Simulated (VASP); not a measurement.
Wanted: the native input for a VASP 6.6.1 run.

```
Task                   : relaxation of cell and atoms
Functional             : PBE
Potentials or basis    : VASP PAW PBE potentials, release 64 (Be, Zn, Se)
Cutoff                 : 600 eV
k mesh                 : 6 × 6 × 6
Occupations            : gaussian, width 0.02 eV
Spin                   : no spin polarisation
Dipole correction      : no
Further INCAR settings : ALGO = Normal; EDIFF = 1e-07; IBRION = 2; EDIFFG = -0.01; NSW = 100; ISIF = 3
```

The structure of Be3ZnSe4 lies in POSCAR:

```
Be3ZnSe4
1.0
   -2.6612686324      2.6612686324      5.2918828334
    2.6612686324     -2.6612686324      5.2918828334
    2.6612686324      2.6612686324     -5.2918828334
Be Zn Se
3 1 4
Direct
    0.5000000000      0.5000000000      0.0000000000
    0.7500000000      0.2500000000      0.5000000000
    0.2500000000      0.7500000000      0.5000000000
    0.0000000000      0.0000000000      0.0000000000
    0.1348297605      0.1348297605      0.5328514357
    0.6019783248      0.6019783248      0.4671485643
    0.3980216752      0.8651702395      0.0000000000
    0.8651702395      0.3980216752      0.0000000000
```

The input as run:

INCAR

```
PREC     = Accurate       # precision mode
ENCUT    = 600            # plane-wave cutoff, eV
EDIFF    = 1E-7           # SCF threshold, eV
ISMEAR   = 0              # smearing method
SIGMA    = 0.02           # smearing width, eV
LREAL    = F              # projectors in reciprocal space
LASPH    = T              # aspherical terms in the spheres
NELM     = 100            # most SCF steps
ALGO     = Normal         # electronic algorithm
ISIF     = 3              # what is computed and relaxed
LWAVE    = F              # write WAVECAR
LCHARG   = F              # write CHGCAR
GGA      = PE             # functional
IBRION   = 2              # ionic algorithm
NSW      = 100            # ionic steps
EDIFFG   = -0.01          # ionic threshold
```

KPOINTS

```
regular mesh
0
Gamma
  6 6 6
```

Potentials or basis: VASP PAW PBE potentials, release 64 (Be, Zn, Se).

Command:

```console
$ cat potpaw_PBE.64/Be/POTCAR potpaw_PBE.64/Zn/POTCAR potpaw_PBE.64/Se/POTCAR > POTCAR
$ mpirun -np 1 vasp_std > vasp.out
```

Results of the run:

```
Relaxed volume                        : 18.82 Å³/atom
Relaxed cell                          : a = 6.504 Å, b = 6.504 Å, c = 6.504 Å, α = 131.63°, β = 131.63°, γ = 70.82°
Space group after relaxing (to 0.1 Å) : I-42m (No. 121)
Energy gained by relaxing             : 0.1 meV/atom
Ionic steps                           : 2
Pressure after relaxing               : -0.1 GPa
Largest force after relaxing          : 0.006 eV/Å
Band gap on the k mesh                : 2.73 eV
```

Run time: 3.3 min on 1 thread of AMD EPYC 9R45 96-Core Processor (Zen 5), with other jobs on the host, peak memory 0.46 GiB.
